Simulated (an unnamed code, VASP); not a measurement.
**Two plane-wave programs on ZrC**

INCAR

```
SYSTEM = ZrC
PREC     = Accurate       ! precision mode
ENCUT    = 520            ! plane-wave cutoff, eV
EDIFF    = 1E-6           ! SCF threshold, eV
ISMEAR   = 0              ! smearing method
SIGMA    = 0.1            ! smearing width, eV
LREAL    = .False.        ! projectors in reciprocal space
LASPH    = .True.         ! aspherical terms in the spheres
NELM     = 80             ! most SCF steps
ALGO     = Normal         ! electronic algorithm
ISIF     = 2              ! what is computed and relaxed
LWAVE    = .False.        ! write WAVECAR
LCHARG   = .False.        ! write CHGCAR
GGA      = PE             ! functional
NBANDS   = 24             ! bands
```

The input KPOINTS:

```
Automatic mesh
0
Gamma
  6 6 4
  0 0 0
```

Contents of POSCAR:

```
ZrC
1.0
    3.2357359556      0.0000000000      0.0000000000
   -1.6178679778      2.8022295374      0.0000000000
    0.0000000000      0.0000000000      5.5681488521
Zr C
2 2
Direct
    0.3333333333      0.6666666667      0.2500000000
    0.6666666667      0.3333333333      0.7500000000
    0.0000000000      0.0000000000      0.0000000000
    0.0000000000      0.0000000000      0.5000000000
```

Input for the unnamed code:

```yaml
crystal:
  lattice:
    - [3.2357359556, 0.0, 0.0]
    - [-1.6178679778, 2.8022295374, 0.0]
    - [0.0, 0.0, 5.5681488521]
  atoms:
    - { symbol: Zr, position: [0.3333333333, 0.6666666667, 0.25] }
    - { symbol: Zr, position: [0.6666666667, 0.3333333333, 0.75] }
    - { symbol: C, position: [0.0, 0.0, 0.0] }
    - { symbol: C, position: [0.0, 0.0, 0.5] }
basis:
  ecutwfc: 420
kpoints:
  mp_grid: { grid: [6, 6, 4] }
hamiltonian:
  xc: pbe
scf:
  occupations: { method: gaussian, width: 0.1 }
output:
  forces: true
  stress: true
  eigenvalues: true
```

Alike in both runs: task single point; functional PBE; k mesh 6 × 6 × 4; occupations gaussian, width 0.1 eV; no spin polarisation.

```csv
,VASP,unnamed code
version,VASP 6.6.1,unnamed code
potentials or method,"VASP PAW PBE potentials, release 64 (Zr_sv, C), cutoff 520 eV","scalar-relativistic, plane waves, PAW"
valence electrons in the cell,32,32
```

|  | VASP | unnamed code | unnamed code less VASP |
| --- | --- | --- | --- |
| gap on the k mesh at the Fermi level (eV) | none | none | - |
| pressure (GPa) | 7.8 | 7.6 | -0.26 |
| traceless stress, the component that is largest in VASP (GPa) | -13.99 | -13.99 | -0.004 |

A gap of «none» marks a metal or a gap that the smearing closes.

The k mesh is coarse, so the values compare programs but aren't converged.

Cost of the runs:

|  | unnamed code | VASP |
| --- | --- | --- |
| wall time | 1.4 s | not given |
| run on | 1 thread | 1 core |
| processor | Arm Neoverse V1 | Intel Xeon 6975P-C (Granite Rapids) |
| launch command | `dft run input.yaml --threads 1 --pin off --max-ram 2560MiB --backend cpu --events-out ev --progress --plain --runs-dir out` | `mpirun -np 1 vasp_std > vasp.out` |

Each time is that of a single run on a shared host, so it is rough. A time includes anything else that the run computed. The unnamed code was a development build. These times show the scale of the cost.
